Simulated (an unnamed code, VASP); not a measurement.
## Ga in VASP and in the unnamed code

Contents of INCAR:

```
SYSTEM = Ga
PREC = Accurate
ENCUT = 520
EDIFF = 1E-6
ISMEAR = 0
SIGMA = 0.15
LREAL = .FALSE.
LASPH = .TRUE.
NELM = 80
ALGO = Fast
ISIF = 2
LWAVE = .FALSE.
LCHARG = .FALSE.
GGA = PS
NBANDS = 20
```

KPOINTS

```
Automatic mesh
0
G
  18 18 16
  0 0 0
```

Contents of POSCAR:

```
Ga
1.0
    1.4137500000     -3.9633750000      0.0000000000
    1.4137500000      3.9633750000      0.0000000000
    0.0000000000      0.0000000000      3.0115000000
Ga
2
Direct
    0.8670000000      0.1330000000      0.2500000000
    0.1330000000      0.8670000000      0.7500000000
```

Input for the unnamed code:

```yaml
crystal:
  lattice:
    - [1.41375, -3.963375, 0.0]
    - [1.41375, 3.963375, 0.0]
    - [0.0, 0.0, 3.0115]
  atoms:
    - { symbol: Ga, position: [0.867, 0.133, 0.25] }
    - { symbol: Ga, position: [0.133, 0.867, 0.75] }
basis:
  ecutwfc: 420
kpoints:
  mp_grid: { grid: [18, 18, 16] }
hamiltonian:
  xc: pbesol
scf:
  occupations: { method: gaussian, width: 0.15 }
output:
  forces: true
  stress: true
  eigenvalues: true
  write_density: true
  write_potential: true
  elf: true
  volumetric_format: npy
```

Change from the starting cell: strain -0.025 along x and y, -0.050 along z, atoms carried along.

Alike in both runs: task single point; functional PBEsol; k mesh 18 × 18 × 16; occupations gaussian, width 0.15 eV; no spin polarisation.

|  | VASP | unnamed code |
| --- | --- | --- |
| version | VASP 6.6.1 | unnamed code |
| potentials or method | VASP PAW PBE potentials, release 64 (Ga_d) | scalar-relativistic, plane waves, PAW |
| plane-wave cutoff (eV) | 520 | 420 |
| valence electrons in the cell | 26 | 26 |

```tsv
	VASP	unnamed code	unnamed code less VASP
gap on the k mesh at the Fermi level (eV)	none	none	-
pressure (GPa)	5.0	4.9	-0.09
traceless stress, the component that is largest in VASP (GPa)	-3.94	-3.95	-0.007
rms of the force components (eV/Å)	0.147	0.147	+0.0003
```

VASP's potentials were made for PBE, not for PBEsol. Atom by atom the forces differ by 0.000 eV/Å (rms over components). A gap of «none» marks a metal or a gap that the smearing closes.

Run times:

|  | VASP | unnamed code |
| --- | --- | --- |
| wall time | not given | 33 s |
| run on | 1 core | 1 thread |
| processor | Intel Xeon 6975P-C (Granite Rapids) | Arm Neoverse V1 |
| launch command | `mpirun -np 1 vasp_std > vasp.out` | `dft run input.yaml --threads 1 --pin off --max-ram 2560MiB --backend cpu --events-out ev --progress --plain --runs-dir out` |

Each run was timed once on a host shared with other jobs, which can slow it. A time includes anything else that the run computed. The unnamed code was a development build. These times show the scale of the cost.
